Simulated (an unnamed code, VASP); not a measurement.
Given: the input of a run of VASP 6.6.1 on HfN.

File INCAR:

```
  PREC = Accurate
  ENCUT = 600
  EDIFF = 1E-6
  ISMEAR = -1
  SIGMA = 0.05
  LREAL = F
  LASPH = T
  NELM = 120
  ALGO = Normal
  ISIF = 2
  LWAVE = F
  LCHARG = F
  GGA = CA
  NBANDS = 14
  GGA_COMPAT = F
```

Contents of KPOINTS:

```
Automatic mesh
0
Gamma
  10 10 10
```

The input POSCAR:

```
HfN
1.0
    0.0000000000      2.2408586042      2.2408586042
    2.2408586042      0.0000000000      2.2408586042
    2.2408586042      2.2408586042      0.0000000000
Hf N
1 1
Direct
    0.0000000000      0.0000000000      0.0000000000
    0.5000000000      0.5000000000      0.5000000000
```

Potentials or basis: VASP PAW LDA potentials, release 64 (Hf_pv, N).

Launch:

```bash
$ cat potpaw_LDA.64/Hf_pv/POTCAR potpaw_LDA.64/N/POTCAR > POTCAR
$ mpirun -np 1 vasp_std > vasp.out
```

**Question.** Set up the same calculation for the unnamed code. Potentials there: all-electron LAPW, scalar-relativistic.

**Answer.** As run (the cutoff follows the program's own potentials):

File input.yaml:

```yaml
crystal:
  lattice:
    - [0.0, 2.2408586042, 2.2408586042]
    - [2.2408586042, 0.0, 2.2408586042]
    - [2.2408586042, 2.2408586042, 0.0]
  atoms:
    - { symbol: Hf, position: [0.0, 0.0, 0.0] }
    - { symbol: "N", position: [0.5, 0.5, 0.5] }
kpoints:
  mp_grid: { grid: [10, 10, 10] }
scf:
  occupations: { method: fermi_dirac, width: 0.05 }
hamiltonian:
  xc: lda
  pseudopotentials: { kind: all_electron, lapw: { basis_error: 0.001 } }
output:
  forces: true
  stress: true
  eigenvalues: true
```

Potentials or basis: all-electron LAPW, scalar-relativistic.

The run is started by

```sh
$ dft run input.yaml --threads 1 --pin off --max-ram 3072MiB --backend cpu --events-out ev --progress --plain --runs-dir out
```

Both were run:

|  | VASP | unnamed code | unnamed code less VASP |
| --- | --- | --- | --- |
| gap on the k mesh at the Fermi level (eV) | none | none | - |
| pressure (GPa) | -4.0 | -2.6 | +1.39 |

LDA's correlation is that of Perdew and Zunger in VASP and of Perdew and Wang (1992) in the unnamed code. A gap of «none» marks a metal or a gap that the smearing closes. The unnamed code ran all-electron here, and VASP with PAW potentials.

Neither program's run includes spin-orbit coupling.

How long it took:

- unnamed code: 12 s of wall time on 1 thread of an AMD EPYC 7R13 (Zen 3), started by `dft run input.yaml --threads 1 --pin off --max-ram 3072MiB --backend cpu --events-out ev --progress --plain --runs-dir out`.

Each time is that of a single run on a shared host, so it is rough. A time includes anything else that the run computed. The unnamed code was a development build. These times show the scale of the cost.
